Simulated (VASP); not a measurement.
# HgTe (Cm) in VASP: single point with PBEsol

Aim: the single point of HgTe with PBEsol.

Everything below comes from runs of VASP 6.6.1. Logs are shortened: lines on timing, memory, paths and dates and some standing lists are left out, and cuts for length are marked.

### 1 The cell of the first run

It takes space group Cm (No. 8, monoclinic). The conventional cell has a = 6.034 Å, b = 6.053 Å, c = 4.265 Å, α = 90.00°, β = 134.01°, γ = 90.00°. Hg (site symmetry m) has 6 Te at 2.89 to 3.25 Å within 3.8 Å. Te (site symmetry m) has 6 Hg at 2.89 to 3.25 Å within 3.8 Å.

### 2 Single point, PBEsol (strained and its atoms moved)

Input file INCAR:

```
PREC     = Accurate       # precision mode
ENCUT    = 520            # plane-wave cutoff, eV
EDIFF    = 1E-7           # SCF threshold, eV
ISMEAR   = 0              # smearing method
SIGMA    = 0.1            # smearing width, eV
LREAL    = F              # projectors in reciprocal space
LASPH    = T              # aspherical terms in the spheres
NELM     = 60             # most SCF steps
ALGO     = Normal         # electronic algorithm
ISIF     = 2              # what is computed and relaxed
LWAVE    = F              # write WAVECAR
LCHARG   = T              # write CHGCAR
GGA      = PS             # functional
LELF     = T              # ELF
LVHAR    = T            
NBANDS   = 16             # bands
```

Input file KPOINTS:

```
regular mesh
0
Gamma
  10 10 10
```

Input file POSCAR:

```
HgTe
1.0
    0.0000000000      3.0433610265      3.0944103975
    3.0264676542      0.0266786044      3.0677317932
    3.0264676542      3.0166824221      0.0266786044
Hg Te
1 1
Direct
    0.0219314269      0.0068608271     -0.0068608271
    0.4780685731      0.4931391729      0.5068608271
```

Potentials or basis: VASP PAW PBE potentials, release 64 (Hg, Te).

Run with:

```
$ cat potpaw_PBE.64/Hg/POTCAR potpaw_PBE.64/Te/POTCAR > POTCAR
$ mpirun -np 1 vasp_std > vasp.out
```

OUTCAR:

```text
PREC = Accurate
   ENCUT = 520
   EDIFF = 1E-7
   ISMEAR = 0
   LREAL = F
   LASPH = T
   NELM = 60
   ISIF = 2
   GGA = PS

 ion  position               nearest neighbor table
   1  0.022  0.007  0.993-   2 2.89   2 2.93   2 3.03   2 3.03   2 3.12   2 3.25
   2  0.478  0.493  0.507-   1 2.89   1 2.93   1 3.03   1 3.03   1 3.12   1 3.25

  LATTYP: Found a base centered monoclinic cell.
 ALAT       =     6.0336007769
 B/A-ratio  =     1.0032044764
 C/A-ratio  =     0.7068339841
 COS(beta)  =    -0.6947631133

  Lattice vectors:

 A1 = (   3.0264676542,   3.0166824221,   0.0266786044)
 A2 = (  -3.0264676542,   3.0166824221,   0.0266786043)
 A3 = (   0.0000000000,  -2.9900038177,   3.0410531888)

Analysis of symmetry for initial positions (statically):
=====================================================================
 Subroutine PRICEL returns:
 Original cell was already a primitive cell.

 Routine SETGRP: Setting up the symmetry group for a
 base centered monoclinic supercell.

 Subroutine GETGRP returns: Found  2 space group operations
 (whereof  2 operations were pure point group operations)
 out of a pool of  4 trial point group operations.

The static configuration has the point symmetry C_1h.

Analysis of symmetry for dynamics (positions and initial velocities):
=====================================================================
 Subroutine PRICEL returns:
 Original cell was already a primitive cell.

 Routine SETGRP: Setting up the symmetry group for a
 base centered monoclinic supercell.

 Subroutine GETGRP returns: Found  2 space group operations
 (whereof  2 operations were pure point group operations)
 out of a pool of  4 trial point group operations.

The dynamic configuration has the point symmetry C_1h.

 Subroutine INISYM returns: Found  2 space group operations
 (whereof  2 operations are pure point group operations),
 and found     1 'primitive' translations

----------------------------------------------------------------------------------------

                                     Primitive cell

  volume of cell :      56.0118

  direct lattice vectors                    reciprocal lattice vectors
     0.000000000  3.043361026  3.094410397    -0.165209101  0.164316223  0.161557889
     3.026467654  0.026678604  3.067731793     0.165209101 -0.167199255  0.164440921
     3.026467654  3.016682422  0.026678604     0.165209101  0.167199255 -0.164440921

  length of vectors
     4.340209908  4.309431118  4.273241281     0.283539802  0.286863129  0.286863129

  position of ions in fractional coordinates (direct lattice)
     0.021931427  0.006860827  0.993139173
     0.478068573  0.493139173  0.506860827

  ion indices of the primitive-cell ions
   primitive index   ion index
                 1           1
                 2           2

----------------------------------------------------------------------------------------

 KPOINTS: regular mesh

Automatic generation of k-mesh.
 Grid dimensions read from file:
 generate k-points for:   10   10   10

 Generating k-lattice:

  Cartesian coordinates                     Fractional coordinates (reciprocal lattice)
    -0.016520910  0.016431622  0.016155789     0.100000000  0.000000000  0.000000000
     0.016520910 -0.016719926  0.016444092     0.000000000  0.100000000  0.000000000
     0.016520910  0.016719926 -0.016444092    -0.000000000  0.000000000  0.100000000

  Length of vectors
     0.028353980  0.028686313  0.028686313

  Shift w.r.t. Gamma in fractional coordinates (k-lattice)
     0.000000000  0.000000000  0.000000000

 Subroutine IBZKPT returns following result:
 ===========================================

 Found    282 irreducible k-points:

 Following reciprocal coordinates:
            Coordinates               Weight
  0.000000  0.000000  0.000000      1.000000
  0.100000 -0.000000 -0.000000      4.000000
  0.200000 -0.000000 -0.000000      4.000000
  0.300000 -0.000000  0.000000      4.000000
  0.400000  0.000000  0.000000      4.000000
  0.500000  0.000000  0.000000      2.000000
[... 16 lines left out ...]
 -0.400000  0.200000 -0.000000      4.000000
 -0.300000  0.200000 -0.000000      4.000000
 [... further k-points ...]
   k-points           NKPTS =    282   k-points in BZ     NKDIM =    282   number of bands    NBANDS=     16
   number of dos      NEDOS =    301   number of ions     NIONS =      2
   total plane-waves  NPLWV =  32768
   dimension x,y,z NGX =    32 NGY =   32 NGZ =   32
   dimension x,y,z NGXF=    64 NGYF=   64 NGZF=   64
   ions per type =               1   1
   NGX,Y,Z   is equivalent  to a cutoff of  12.26, 12.34, 12.45 a.u.
   NGXF,Y,Z  is equivalent  to a cutoff of  24.51, 24.69, 24.90 a.u.
 SYSTEM =  unknown system
   PREC   = accura    normal or accurate (medium, high low for compatibility)
   ISTART =      0    job   : 0-new  1-cont  2-samecut
   ICHARG =      2    charge: 1-file 2-atom 10-const
   ISPIN  =      1    spin polarized calculation?
   LNONCOLLINEAR =      F non collinear calculations
   LSORBIT =      F    spin-orbit coupling
   LASPH  =      T    aspherical Exc in radial PAW
   ENCUT  =  520.0 eV  38.22 Ry    6.18 a.u.   8.07  8.01  7.95*2*pi/ulx,y,z
   NELM   =     60;   NELMIN=  2; NELMDL= -5     # of ELM steps
   EDIFF  = 0.1E-06   stopping-criterion for ELM
   LREAL  =      F    real-space projection
   EDIFFG = 0.1E-05   stopping-criterion for IOM
   NSW    =      0    number of steps for IOM
   IBRION =     -1    ionic relax: 0-MD 1-quasi-New 2-CG
   NFREE  =      0    steps in history (QN), initial steepest desc. (CG)
   ISIF   =      2    stress and relaxation
   ISYM   =      2    0-nonsym 1-usesym 2-fastsym
   POTIM  = 0.5000    time-step for ionic-motion
   TEBEG  =    0.0;   TEEND  =   0.0 temperature during run
   PSTRESS=    0.0 pullay stress
   NELECT =      18.0000    total number of electrons
   NUPDOWN=      -1.0000    fix difference up-down
   EMIN   =  10.00;   EMAX   =-10.00  energy-range for DOS
   EFERMI =   0.00;   METHOD = LEGACY
   ISMEAR =     0;   SIGMA  =   0.10  broadening in eV -4-tet -1-fermi 0-gaus
   EFERMI_NEDOS =   21; number of points for ismear=-14 and -15
   IALGO  =     38    algorithm
   IMIX   =      4    mixing-type and parameters
     AMIX     =   0.40;   BMIX     =  1.00
     AMIX_MAG =   1.60;   BMIX_MAG =  1.00
  volume/ion in A,a.u.               =      28.01       188.99
  Fermi-wavevector in a.u.,A,eV,Ry     =   1.121345  2.119034 17.108155  1.257414
  Thomas-Fermi vector in A             =   2.257998
   LORBIT       =      0    0 simple, 1 ext, 2 COOP (PROOUT), +10 PAW based schemes
   GGA     = PS    functional components
   LHFCALC =     F    Hartree Fock is set to
   AEXX    =    0.0000 exact exchange contribution
   IVDW    =     0    specifies the selected vdW correction
   LEPSILON=     F    determine dielectric tensor
   LRPA    =     F    only Hartree local field effects (RPA)
 non-spin polarized calculation
 Gauss-broadening in eV      SIGMA  =   0.10
  energy-cutoff  :      520.00
  volume of cell :       56.01
 maximum number of plane-waves:      1532
   NGX = 17   NGY = 17   NGZ = 15

 number of electron      17.9999998 magnetization

 Free energy of the ion-electron system (eV)
  ---------------------------------------------------
  ext. energy  EPLUGINS =         0.00000000
  ---------------------------------------------------
  free energy    TOTEN  =        -4.17612064 eV

  energy without entropy =       -4.17247508  energy(sigma->0) =       -4.17429786

 E-fermi :   4.3267     XC(G=0): -10.1003

 val. band max:        4.3266387015   @ k =   0.5000   0.3000   0.0000
 cond. band min:       4.3461775886   @ k =   0.2000   0.5000   0.2000
 fundamental gap:      0.0195388871
 Fermi energy:         4.3267359668

 k-point     1 :       0.0000    0.0000    0.0000
  band No.  band energies     occupation
      1      -7.8012      2.00000
      2      -2.4109      2.00000
      3      -2.3735      2.00000
      4      -2.3203      2.00000
      5      -2.3100      2.00000
      6      -2.2941      2.00000
[... 8 lines left out ...]
     15      12.5147      0.00000
     16      12.6761      0.00000

 k-point     2 :       0.1000   -0.0000   -0.0000
  band No.  band energies     occupation
      1      -7.7142      2.00000
      2      -2.4416      2.00000
      3      -2.4131      2.00000
      4      -2.3261      2.00000
      5      -2.2954      2.00000
      6      -2.2811      2.00000
[... 8 lines left out ...]
     15      12.4813      0.00000
     16      12.5739      0.00000

 k-point     3 :       0.2000   -0.0000   -0.0000
  band No.  band energies     occupation
      1      -7.4665      2.00000
      2      -2.5265      2.00000
      3      -2.5077      2.00000
      4      -2.3636      2.00000
      5      -2.2515      2.00000
      6      -2.2409      2.00000
[... 8 lines left out ...]
     15      12.8680      0.00000
     16      12.9593      0.00000

 k-point     4 :       0.3000   -0.0000    0.0000
  band No.  band energies     occupation
      1      -7.1060      2.00000
      2      -2.6339      2.00000
      3      -2.6163      2.00000
      4      -2.4609      2.00000
      5      -2.1958      2.00000
      6      -2.1873      2.00000
[... 8 lines left out ...]
     15      13.5911      0.00000
     16      13.7416      0.00000
[... 324 lines left out ...]
 k-point    22 :       0.5000    0.2000   -0.0000
  band No.  band energies     occupation
      1      -6.6542      2.00000
      2      -2.6101      2.00000
      3      -2.5679      2.00000
      4      -2.4419      2.00000
      5      -2.1136      2.00000
      6      -2.1017      2.00000
[... 8 lines left out ...]
     15      15.5081      0.00000
     16      15.8199      0.00000

 k-point    23 :      -0.4000    0.2000   -0.0000
  band No.  band energies     occupation
      1      -6.5795      2.00000
      2      -2.6961      2.00000
      3      -2.6407      2.00000
      4      -2.4066      2.00000
      5      -2.1255      2.00000
      6      -2.0785      2.00000
[... 8 lines left out ...]
     15      14.3709      0.00000
     16      14.9337      0.00000

 k-point    24 :      -0.3000    0.2000   -0.0000
  band No.  band energies     occupation
      1      -6.7239      2.00000
      2      -2.7396      2.00000
      3      -2.6816      2.00000
      4      -2.3703      2.00000
      5      -2.1640      2.00000
      6      -2.0950      2.00000
[... 8 lines left out ...]
     15      14.1861      0.00000
     16      15.7197      0.00000

 [... further k-points ...]

------------------------ aborting loop because EDIFF is reached ----------------------------------------

  FORCE on cell =-STRESS in cart. coord.  units (eV):
  Direction    XX          YY          ZZ          XY          YZ          ZX
  --------------------------------------------------------------------------------------
  -------------------------------------------------------------------------------------
  Total       -0.5652960     -0.2981081     -0.2527395      0.0000000     -0.1658853     -0.0000000
  in kB      -16.1698829     -8.5271652     -7.2294295      0.0000000     -4.7450299     -0.0000000
  external PRESSURE =     -10.6421592 kB  Pullay stress =       0.0000000 kB

 VOLUME and BASIS-vectors are now :
 -----------------------------------------------------------------------------
  energy-cutoff  :      520.00
  volume of cell :       56.01
      direct lattice vectors                 reciprocal lattice vectors
     0.000000000  3.043361026  3.094410397    -0.165209101  0.164316223  0.161557889
     3.026467654  0.026678604  3.067731793     0.165209101 -0.167199255  0.164440921
     3.026467654  3.016682422  0.026678604     0.165209101  0.167199255 -0.164440921

 POSITION                                       TOTAL-FORCE (eV/Angst)
 -----------------------------------------------------------------------------------
      3.02647      3.06291      0.11541         0.000000     -0.203675     -0.313516
      3.02647      2.99713      3.00568         0.000000      0.203675      0.313516
 -----------------------------------------------------------------------------------
    total drift:                               -0.000000     -0.000160     -0.000104

  FREE ENERGIE OF THE ION-ELECTRON SYSTEM (eV)
  ---------------------------------------------------
  free  energy   TOTEN  =        -4.1761206415 eV

  energy  without entropy=       -4.1724750750  energy(sigma->0) =       -4.17429786
```

Wall time 1.8 min (1 thread of Intel Xeon 6975P-C, shared host); peak memory 0.38 GiB.

What came out:

```yaml
Free_energy: -4.1761 eV
Pressure: -1.1 GPa
Largest_force: 0.374 eV/Å
Band_gap_on_the_k_mesh: zero (band 9 reaches 4.71 eV, above the bottom of band 10 at 2.15 eV)
```

Forces in eV/Å, atoms in the order of the input:
```
Hg   0.000 -0.204 -0.314
Te   0.000  0.204  0.314
```

Stress tensor (GPa, compression positive):
```
-1.62  0.00  0.00
 0.00 -0.85 -0.47
 0.00 -0.47 -0.72
```

Caveat: the cell differs from its parent crystal (strained and its atoms moved); the PAW data sets were made with another functional, which shifts forces and pressure a little; spin-orbit coupling is left out, which moves the levels of the heavy elements.
